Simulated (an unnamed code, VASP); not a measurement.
# W: VASP beside the unnamed code

The input INCAR:

```
SYSTEM = W
ALGO = Normal
EDIFF = 1E-7
EDIFFG = -0.005
ENCUT = 600
GGA = CA
IBRION = 2
ISIF = 3
ISMEAR = -1
LASPH = .True.
LCHARG = .False.
LREAL = .False.
LWAVE = .False.
NELM = 80
NSW = 45
PREC = Accurate
SIGMA = 0.05
```

The input KPOINTS:

```
k-points
0
Gamma
  17 17 9
  0 0 0
```

File POSCAR:

```
W
1.0
    2.7358079172      0.0000000000      0.0000000000
   -1.3679039586      2.3692791561      0.0000000000
    0.0000000000      0.0000000000      4.8533940508
W
2
Direct
    0.3333333333      0.6666666667      0.2500000000
    0.6666666667      0.3333333333      0.7500000000
```

Input for the unnamed code:

```yaml
crystal:
  lattice:
    - [2.7358079172, 0.0, 0.0]
    - [-1.3679039586, 2.3692791561, 0.0]
    - [0.0, 0.0, 4.8533940508]
  atoms:
    - { symbol: W, position: [0.3333333333, 0.6666666667, 0.25] }
    - { symbol: W, position: [0.6666666667, 0.3333333333, 0.75] }
kpoints:
  mp_grid: { grid: [17, 17, 9] }
scf:
  occupations: { method: fermi_dirac, width: 0.05 }
hamiltonian:
  xc: lda
  pseudopotentials: { kind: all_electron, lapw: { basis_error: 0.0005 } }
output:
  forces: true
  stress: true
  eigenvalues: true
  populations: true
relax:
  f_tol: 0.005
  max_steps: 25
  cell: {}
```

Alike in both runs: task relaxation of cell and atoms; functional LDA; k mesh 17 × 17 × 9; occupations fermi-dirac, width 0.05 eV; no spin polarisation.

|  | VASP | unnamed code |
| --- | --- | --- |
| version | VASP 6.6.1 | unnamed code |
| potentials or method | VASP PAW LDA potentials, release 64 (W_sv), cutoff 600 eV | all-electron LAPW, scalar-relativistic |

The unnamed code gave:

```
relaxed volume (Å³/atom)                                                      : 15.73
relaxed length of the cell vector where the two differ most in proportion (Å) : 2.736
```

Task: Which values does VASP return?

Result: Relaxed volume (Å³/atom): 15.82; relaxed length of the cell vector where the two differ most in proportion (Å): 2.742.

LDA's correlation is that of Perdew and Zunger in VASP and of Perdew and Wang (1992) in the unnamed code. The unnamed code ran all-electron here, and VASP with PAW potentials.

Neither program's run includes spin-orbit coupling.

Run times:

- unnamed code: 62 s of wall time on 1 thread of an Intel Xeon Platinum 8581C (Emerald Rapids), started by `dft run input.yaml --threads 1 --pin off --max-ram 3072MiB --backend cpu --events-out ev --progress --plain --runs-dir out`.

Each run was timed once on a shared host, so it is rough. The unnamed code's time covers its whole relaxation, of 2 steps. The unnamed code was a development build.
